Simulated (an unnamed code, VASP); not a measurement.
**PtS2 in VASP and in the unnamed code**

INCAR

```
  PREC = Accurate
  ENCUT = 520
  EDIFF = 1E-6
  ISMEAR = -1
  SIGMA = 0.05
  LREAL = F
  LASPH = T
  NELM = 150
  ALGO = Normal
  ISIF = 2
  LWAVE = F
  LCHARG = F
  LMAXMIX = 4
  LDAU = T
  LDAUTYPE = 2
  LDAUL = 2 -1
  LDAUU = 1 0
  LDAUJ = 0 0
  LDAUPRINT = 1
  GGA = PE
  NBANDS = 18
```

The input KPOINTS:

```
regular mesh
0
Gamma
  9 9 5
```

The input POSCAR:

```
PtS2
1.0
    3.5432000000      0.0000000000      0.0000000000
   -1.7716000000      3.0685012107      0.0000000000
    0.0000000000      0.0000000000      5.0388000000
Pt S
1 2
Direct
    0.0000000000      0.0000000000      0.0000000000
    0.6666666667      0.3333333333      0.7730000000
    0.3333333333      0.6666666667      0.2270000000
```

Contents of input.yaml:

```yaml
crystal:
  lattice:
    - [3.5432, 0.0, 0.0]
    - [-1.7716, 3.0685012107, 0.0]
    - [0.0, 0.0, 5.0388]
  atoms:
    - { symbol: Pt, position: [0.0, 0.0, 0.0] }
    - { symbol: S, position: [0.6666666667, 0.3333333333, 0.773] }
    - { symbol: S, position: [0.3333333333, 0.6666666667, 0.227] }
hamiltonian:
  xc: pbe
  pseudopotentials: { kind: paw }
  hubbard: { sites: [{ species: Pt, l: d, u_eff: 1.0 }] }
kpoints:
  mp_grid: { grid: [9, 9, 5] }
  band_path:
    path:
      - [[0.0, 0.0, 0.0], [0.5, 0.0, 0.0], [0.3333333333, 0.3333333333, 0.0], [0.0, 0.0, 0.0], [0.0, 0.0, 0.5], [0.5, 0.0, 0.5], [0.3333333333, 0.3333333333, 0.5], [0.0, 0.0, 0.5]]
      - [[0.5, 0.0, 0.5], [0.5, 0.0, 0.0]]
      - [[0.3333333333, 0.3333333333, 0.0], [0.3333333333, 0.3333333333, 0.5]]
    npoints: 14
scf:
  occupations: { method: fermi_dirac, width: 0.05 }
  n_extra_bands: 7
output:
  forces: true
  stress: true
  eigenvalues: true
  fatbands: false
```

Alike in both runs: functional PBE; k mesh 9 × 9 × 5; occupations fermi-dirac, width 0.05 eV; no spin polarisation; Hubbard terms Pt d U = 1.0 eV.

```csv
,VASP,unnamed code
version,VASP 6.6.1,unnamed code
potentials or method,"VASP PAW PBE potentials, release 64 (Pt, S)",unnamed-code PAW
plane-wave cutoff (eV),520,420
valence electrons in the cell,22,30
task,single point,band structure
```

VASP gave:

* gap on the k mesh at the Fermi level (eV): 1.03
* least direct gap on the mesh (eV): 1.08
* pressure (GPa): 10.4
* traceless stress, the component that is largest in VASP (GPa): -0.60
* rms of the force components (eV/Å): 0.547

Question: What did the unnamed code give for the same quantities?

Answer: gap on the k mesh at the Fermi level (eV): 1.02; least direct gap on the mesh (eV): 1.07; pressure (GPa): 11.7; traceless stress, the component that is largest in VASP (GPa): -1.13; rms of the force components (eV/Å): 0.605.

The programs project onto different local orbitals, so the same U acts differently, and such runs can settle in different states. Atom by atom the forces differ by 0.058 eV/Å (rms over components). VASP's potentials hold 22 valence electrons a cell and the unnamed code's 30, so a difference there can come from the potentials and not from the codes.

Neither program's run includes spin-orbit coupling.

Run times:

|  | VASP | unnamed code |
| --- | --- | --- |
| wall time | not given | 5 s |
| run on | 1 core | 2 threads |
| processor | Intel Xeon 6975P-C (Granite Rapids) | Arm Neoverse V1 |
| launch command | `mpirun -np 1 vasp_std > vasp.out` | `dft run input.yaml --threads 2 --pin off --max-ram 5632MiB --backend cpu --events-out ev --progress --plain --runs-dir out` |

Each run was timed once on a host shared with other jobs, which can slow it. A run may also have computed things that aren't shown. The unnamed code was a development build. These times show the scale of the cost.
